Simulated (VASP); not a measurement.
# MgZn3Te4 (I4/mmm) in VASP: single point with PBE

Aim: the single point of MgZn3Te4 with PBE.

All numbers are computed with VASP 6.6.1; they aren't measurements. Logs are shortened: lines on timing, memory, paths and dates and some standing lists are left out, and cuts for length are marked.

## Step 1: The cell of the first run

The structure is tetragonal, space group I4/mmm (No. 139). Conventional cell: a = 5.841 Å, b = 5.841 Å, c = 11.681 Å, α = 90.00°, β = 90.00°, γ = 90.00°. Within 3.8 Å of Mg (site symmetry 4/mmm) lie 6 Te at 2.92 Å. Within 3.8 Å of Zn (site symmetry -4m2) lie 6 Te at 2.92 Å. Within 3.8 Å of Zn (site symmetry 4/mmm) lie 6 Te at 2.92 Å. Within 3.8 Å of Te (site symmetry mmm) lie 2 Mg at 2.92 Å and 4 Zn at 2.92 Å. Te (site symmetry 4mm) has 1 Mg at 2.92 Å and 5 Zn at 2.92 Å within 3.8 Å.

## Step 2: Single point, PBE

INCAR

```
SYSTEM = MgZn3Te4
PREC     = Accurate       ! precision mode
ENCUT    = 600            ! plane-wave cutoff, eV
EDIFF    = 1E-6           ! SCF threshold, eV
ISMEAR   = 0              ! smearing method
SIGMA    = 0.1            ! smearing width, eV
LREAL    = .FALSE.        ! projectors in reciprocal space
LASPH    = .TRUE.         ! aspherical terms in the spheres
NELM     = 120            ! most SCF steps
ALGO     = Normal         ! electronic algorithm
ISIF     = 2              ! what is computed and relaxed
LWAVE    = .FALSE.        ! write WAVECAR
LCHARG   = .FALSE.        ! write CHGCAR
GGA      = PE             ! functional
NBANDS   = 41             ! bands
GGA_COMPAT= .FALSE.
```

KPOINTS

```
Automatic mesh
0
G
  4 4 4
  0 0 0
```

POSCAR

```
MgZn3Te4
1.0
   -2.9203206400      2.9203206400      5.8406412800
    2.9203206400     -2.9203206400      5.8406412800
    2.9203206400      2.9203206400     -5.8406412800
Mg Zn Te
1 3 4
Direct
    0.5000000000      0.5000000000      0.0000000000
    0.7500000000      0.2500000000      0.5000000000
    0.2500000000      0.7500000000      0.5000000000
    0.0000000000      0.0000000000      0.0000000000
    0.5000000000      0.0000000000      0.5000000000
    0.0000000000      0.5000000000      0.5000000000
    0.2500000000      0.2500000000      0.0000000000
    0.7500000000      0.7500000000      0.0000000000
```

Potentials or basis: VASP PAW PBE potentials, release 64 (Mg, Zn, Te).

Run with:

```console
$ cat potpaw_PBE.64/Mg/POTCAR potpaw_PBE.64/Zn/POTCAR potpaw_PBE.64/Te/POTCAR > POTCAR
$ mpirun -np 1 vasp_std > vasp.out
```

OUTCAR:

```text
SYSTEM = MgZn3Te4
   PREC = Accurate
   ENCUT = 600
   EDIFF = 1E-6
   ISMEAR = 0
   LREAL = .FALSE.
   LASPH = .TRUE.
   NELM = 120
   ISIF = 2
   GGA = PE

 ion  position               nearest neighbor table
   1  0.500  0.500  0.000-   5 2.92   6 2.92   7 2.92   8 2.92   5 2.92   6 2.92
   2  0.750  0.250  0.500-   5 2.92   6 2.92   7 2.92   8 2.92   8 2.92   7 2.92
   3  0.250  0.750  0.500-   5 2.92   6 2.92   7 2.92   8 2.92   7 2.92   8 2.92
   4  0.000  0.000  0.000-   5 2.92   6 2.92   7 2.92   8 2.92   6 2.92   5 2.92
   5  0.500  0.000  0.500-   1 2.92   2 2.92   3 2.92   4 2.92   1 2.92   4 2.92
   6  0.000  0.500  0.500-   1 2.92   2 2.92   3 2.92   4 2.92   4 2.92   1 2.92
   7  0.250  0.250  0.000-   1 2.92   2 2.92   3 2.92   4 2.92   3 2.92   2 2.92
   8  0.750  0.750  0.000-   1 2.92   2 2.92   3 2.92   4 2.92   2 2.92   3 2.92

  LATTYP: Found a body centered tetragonal cell.
 ALAT       =     5.8406412800
 C/A-ratio  =     2.0000000000

  Lattice vectors:

 A1 = (  -2.9203206400,   2.9203206400,   5.8406412800)
 A2 = (   2.9203206400,  -2.9203206400,   5.8406412800)
 A3 = (   2.9203206400,   2.9203206400,  -5.8406412800)

Analysis of symmetry for initial positions (statically):
=====================================================================
 Subroutine PRICEL returns:
 Original cell was already a primitive cell.

 Routine SETGRP: Setting up the symmetry group for a
 body centered tetragonal supercell.

 Subroutine GETGRP returns: Found 16 space group operations
 (whereof 16 operations were pure point group operations)
 out of a pool of 16 trial point group operations.

The static configuration has the point symmetry D_4h.

Analysis of symmetry for dynamics (positions and initial velocities):
=====================================================================
 Subroutine PRICEL returns:
 Original cell was already a primitive cell.

 Routine SETGRP: Setting up the symmetry group for a
 body centered tetragonal supercell.

 Subroutine GETGRP returns: Found 16 space group operations
 (whereof 16 operations were pure point group operations)
 out of a pool of 16 trial point group operations.

The dynamic configuration has the point symmetry D_4h.

 Subroutine INISYM returns: Found 16 space group operations
 (whereof 16 operations are pure point group operations),
 and found     1 'primitive' translations

----------------------------------------------------------------------------------------

                                     Primitive cell

  volume of cell :     199.2423

  direct lattice vectors                    reciprocal lattice vectors
    -2.920320640  2.920320640  5.840641280     0.000000000  0.171214076  0.085607038
     2.920320640 -2.920320640  5.840641280     0.171214076  0.000000000  0.085607038
     2.920320640  2.920320640 -5.840641280     0.171214076  0.171214076  0.000000000

  length of vectors
     7.153295453  7.153295453  7.153295453     0.191423156  0.191423156  0.242133268

  position of ions in fractional coordinates (direct lattice)
     0.500000000  0.500000000  0.000000000
     0.750000000  0.250000000  0.500000000
     0.250000000  0.750000000  0.500000000
     0.000000000  0.000000000  0.000000000
     0.500000000  0.000000000  0.500000000
     0.000000000  0.500000000  0.500000000
     0.250000000  0.250000000  0.000000000
     0.750000000  0.750000000  0.000000000

  ion indices of the primitive-cell ions
   primitive index   ion index
                 1           1
                 2           2
                 3           3
                 4           4
                 5           5
                 6           6
                 7           7
                 8           8

----------------------------------------------------------------------------------------

 KPOINTS: Automatic mesh

Automatic generation of k-mesh.
 Grid dimensions read from file:
 generate k-points for:    4    4    4

 Generating k-lattice:

  Cartesian coordinates                     Fractional coordinates (reciprocal lattice)
     0.000000000  0.042803519  0.021401759     0.250000000  0.000000000  0.000000000
     0.042803519  0.000000000  0.021401759     0.000000000  0.250000000  0.000000000
     0.042803519  0.042803519  0.000000000     0.000000000  0.000000000  0.250000000

  Length of vectors
     0.047855789  0.047855789  0.060533317

  Shift w.r.t. Gamma in fractional coordinates (k-lattice)
     0.000000000  0.000000000  0.000000000

 Subroutine IBZKPT returns following result:
 ===========================================

 Found     13 irreducible k-points:

 Following reciprocal coordinates:
            Coordinates               Weight
  0.000000  0.000000  0.000000      1.000000
  0.250000  0.000000  0.000000      8.000000
  0.500000  0.000000  0.000000      4.000000
  0.250000  0.250000  0.000000      8.000000
  0.500000  0.250000 -0.000000     16.000000
 -0.250000  0.250000  0.000000      4.000000
  0.500000  0.500000  0.000000      2.000000
  0.250000  0.250000  0.250000      2.000000
 -0.250000  0.250000  0.250000      4.000000
  0.500000  0.500000  0.250000      4.000000
 -0.250000  0.500000  0.250000      8.000000
 -0.250000 -0.250000  0.250000      2.000000
  0.500000  0.500000  0.500000      1.000000
   k-points           NKPTS =     13   k-points in BZ     NKDIM =     13   number of bands    NBANDS=     41
   number of dos      NEDOS =    301   number of ions     NIONS =      8
   total plane-waves  NPLWV = 216000
   dimension x,y,z NGX =    60 NGY =   60 NGZ =   60
   dimension x,y,z NGXF=   120 NGYF=  120 NGZF=  120
   ions per type =               1   3   4
   NGX,Y,Z   is equivalent  to a cutoff of  13.94, 13.94, 13.94 a.u.
   NGXF,Y,Z  is equivalent  to a cutoff of  27.89, 27.89, 27.89 a.u.
 SYSTEM =  MgZn3Te4
   PREC   = accura    normal or accurate (medium, high low for compatibility)
   ISTART =      0    job   : 0-new  1-cont  2-samecut
   ICHARG =      2    charge: 1-file 2-atom 10-const
   ISPIN  =      1    spin polarized calculation?
   LNONCOLLINEAR =      F non collinear calculations
   LSORBIT =      F    spin-orbit coupling
   LASPH  =      T    aspherical Exc in radial PAW
   ENCUT  =  600.0 eV  44.10 Ry    6.64 a.u.  14.29 14.29 14.29*2*pi/ulx,y,z
   NELM   =    120;   NELMIN=  2; NELMDL= -5     # of ELM steps
   EDIFF  = 0.1E-05   stopping-criterion for ELM
   LREAL  =      F    real-space projection
   EDIFFG = 0.1E-04   stopping-criterion for IOM
   NSW    =      0    number of steps for IOM
   IBRION =     -1    ionic relax: 0-MD 1-quasi-New 2-CG
   NFREE  =      0    steps in history (QN), initial steepest desc. (CG)
   ISIF   =      2    stress and relaxation
   ISYM   =      2    0-nonsym 1-usesym 2-fastsym
   POTIM  = 0.5000    time-step for ionic-motion
   TEBEG  =    0.0;   TEEND  =   0.0 temperature during run
   PSTRESS=    0.0 pullay stress
   NELECT =      62.0000    total number of electrons
   NUPDOWN=      -1.0000    fix difference up-down
   EMIN   =  10.00;   EMAX   =-10.00  energy-range for DOS
   EFERMI =   0.00;   METHOD = LEGACY
   ISMEAR =     0;   SIGMA  =   0.10  broadening in eV -4-tet -1-fermi 0-gaus
   EFERMI_NEDOS =   21; number of points for ismear=-14 and -15
   IALGO  =     38    algorithm
   IMIX   =      4    mixing-type and parameters
     AMIX     =   0.40;   BMIX     =  1.00
     AMIX_MAG =   1.60;   BMIX_MAG =  1.00
  volume/ion in A,a.u.               =      24.91       168.07
  Fermi-wavevector in a.u.,A,eV,Ry     =   1.109375  2.096414 16.744851  1.230712
  Thomas-Fermi vector in A             =   2.245913
   LORBIT       =      0    0 simple, 1 ext, 2 COOP (PROOUT), +10 PAW based schemes
   GGA     = PE    functional components
   LHFCALC =     F    Hartree Fock is set to
   AEXX    =    0.0000 exact exchange contribution
   IVDW    =     0    specifies the selected vdW correction
   LEPSILON=     F    determine dielectric tensor
   LRPA    =     F    only Hartree local field effects (RPA)
 non-spin polarized calculation
 Gauss-broadening in eV      SIGMA  =   0.10
  energy-cutoff  :      600.00
  volume of cell :      199.24
 maximum number of plane-waves:      6695
 NGX is ok and might be reduce to    60
   NGX = 29   NGY = 29   NGZ = 29

 number of electron      61.9999983 magnetization

 Free energy of the ion-electron system (eV)
  ---------------------------------------------------
  ext. energy  EPLUGINS =         0.00000000
  ---------------------------------------------------
  free energy    TOTEN  =       -19.87407206 eV

  energy without entropy =      -19.85259634  energy(sigma->0) =      -19.86333420

 E-fermi :   4.5665     XC(G=0):  -9.7171

 val. band max:        4.5524479254   @ k =  -0.2500   0.5000   0.2500
 cond. band min:       4.5827357544   @ k =   0.5000   0.5000   0.0000
 fundamental gap:      0.0302878290
 Fermi energy:         4.5665395415

 k-point     1 :       0.0000    0.0000    0.0000
  band No.  band energies     occupation
      1      -7.3630      2.00000
      2      -5.7908      2.00000
      3      -5.7297      2.00000
      4      -5.6594      2.00000
      5      -2.2351      2.00000
      6      -2.2309      2.00000
[... 33 lines left out ...]
     40      11.0706      0.00000
     41      11.3972      0.00000

 k-point     2 :       0.2500    0.0000    0.0000
  band No.  band energies     occupation
      1      -7.1216      2.00000
      2      -5.8881      2.00000
      3      -5.8073      2.00000
      4      -5.7479      2.00000
      5      -2.2515      2.00000
      6      -2.2340      2.00000
[... 473 lines left out ...]
     40      10.4294      0.00000
     41      11.7021      0.00000

 k-point    13 :       0.5000    0.5000    0.5000
  band No.  band energies     occupation
      1      -6.6817      2.00000
      2      -6.6255      2.00000
      3      -5.8051      2.00000
      4      -5.7740      2.00000
      5      -2.2570      2.00000
      6      -2.2364      2.00000
[... 33 lines left out ...]
     40      10.9162      0.00000
     41      11.0507      0.00000

------------------------ aborting loop because EDIFF is reached ----------------------------------------

  FORCE on cell =-STRESS in cart. coord.  units (eV):
  Direction    XX          YY          ZZ          XY          YZ          ZX
  --------------------------------------------------------------------------------------
  -------------------------------------------------------------------------------------
  Total       -0.5390318     -0.5390318      0.2404225      0.0000000      0.0000000      0.0000000
  in kB       -4.3345438     -4.3345438      1.9333212      0.0000000      0.0000000      0.0000000
  external PRESSURE =      -2.2452555 kB  Pullay stress =       0.0000000 kB

 VOLUME and BASIS-vectors are now :
 -----------------------------------------------------------------------------
  energy-cutoff  :      600.00
  volume of cell :      199.24
      direct lattice vectors                 reciprocal lattice vectors
    -2.920320640  2.920320640  5.840641280     0.000000000  0.171214076  0.085607038
     2.920320640 -2.920320640  5.840641280     0.171214076  0.000000000  0.085607038
     2.920320640  2.920320640 -5.840641280     0.171214076  0.171214076  0.000000000

 POSITION                                       TOTAL-FORCE (eV/Angst)
 -----------------------------------------------------------------------------------
      0.00000      0.00000      5.84064         0.000000      0.000000      0.000000
      0.00000      2.92032      2.92032         0.000000      0.000000      0.000000
      2.92032      0.00000      2.92032         0.000000      0.000000     -0.000000
      0.00000      0.00000      0.00000         0.000000      0.000000      0.000000
      0.00000      2.92032      0.00000         0.000000      0.000000      0.000000
      2.92032      0.00000      0.00000         0.000000      0.000000     -0.000000
      0.00000      0.00000      2.92032        -0.000000     -0.000000     -0.255673
      0.00000      0.00000      8.76096         0.000000      0.000000      0.255673
 -----------------------------------------------------------------------------------
    total drift:                               -0.000000     -0.000000      0.000000

  FREE ENERGIE OF THE ION-ELECTRON SYSTEM (eV)
  ---------------------------------------------------
  free  energy   TOTEN  =       -19.8740720640 eV

  energy  without entropy=      -19.8525963377  energy(sigma->0) =      -19.86333420
```

Run time: 5.6 min. Hardware: 1 thread of Intel Xeon 8481C, shared host; peak memory 0.52 GiB.

Results:

```yaml
Free_energy: -19.8741 eV
Pressure: -0.2 GPa
Largest_force: 0.256 eV/Å
Band_gap_on_the_k_mesh: zero (bands 31 and 32 overlap by 1.33 eV)
```

Forces in eV/Å, atoms in the order of the input:
```
Mg   0.000  0.000  0.000
Zn   0.000  0.000  0.000
Zn   0.000  0.000  0.000
Zn   0.000  0.000  0.000
Te   0.000  0.000  0.000
Te   0.000  0.000  0.000
Te   0.000  0.000 -0.256
Te   0.000  0.000  0.256
```

Caveat: spin-orbit coupling is left out, which moves the levels of the heavy elements.

The gap in the log of VASP goes by the Fermi energy; the results here count the filled bands.